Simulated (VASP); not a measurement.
SbSe5, 6 atoms in the cell. It takes space group Immm (No. 71, orthorhombic). The conventional cell has a = 5.435 Å, b = 7.220 Å, c = 8.762 Å, α = 90.00°, β = 90.00°, γ = 90.00°. Within 3.6 Å of Sb (site symmetry mmm) lie 6 Se at 2.72 to 2.82 Å. Within 3.7 Å of Se (site symmetry m) lie 5 Se at 2.72 to 3.62 Å and 1 Sb at 2.82 Å. Within 3.6 Å of Se (site symmetry mmm) lie 2 Sb at 2.72 Å and 4 Se at 2.86 Å. The cell was generated, and may not be a known phase.

```yaml
Program: VASP 6.6.1
Task: single point
Functional: PBE
Potentials_or_basis: VASP PAW PBE potentials, release 64 (Sb, Se)
Cutoff: 500 eV
k_mesh: 4 × 4 × 4
Occupations: gaussian, width 0.1 eV
Spin: no spin polarisation
Dipole_correction: no
Further_INCAR_settings: ALGO = Normal; EDIFF = 1e-06; NBANDS = 26
```

Potentials or basis: VASP PAW PBE potentials, release 64 (Sb, Se).

Command:

```bash
$ cat potpaw_PBE.64/Sb/POTCAR potpaw_PBE.64/Se/POTCAR > POTCAR
$ mpirun -np 1 vasp_std > vasp.out
```

Hardware: 1 thread of Intel Xeon 8481C, on a shared host.

Problem. Estimate the wall time of this run.

Solution. It took 55 s on 1 thread of Intel Xeon 8481C, with other jobs on the host, peak memory 0.34 GiB. Counts: scf iterations 14, k points 18.
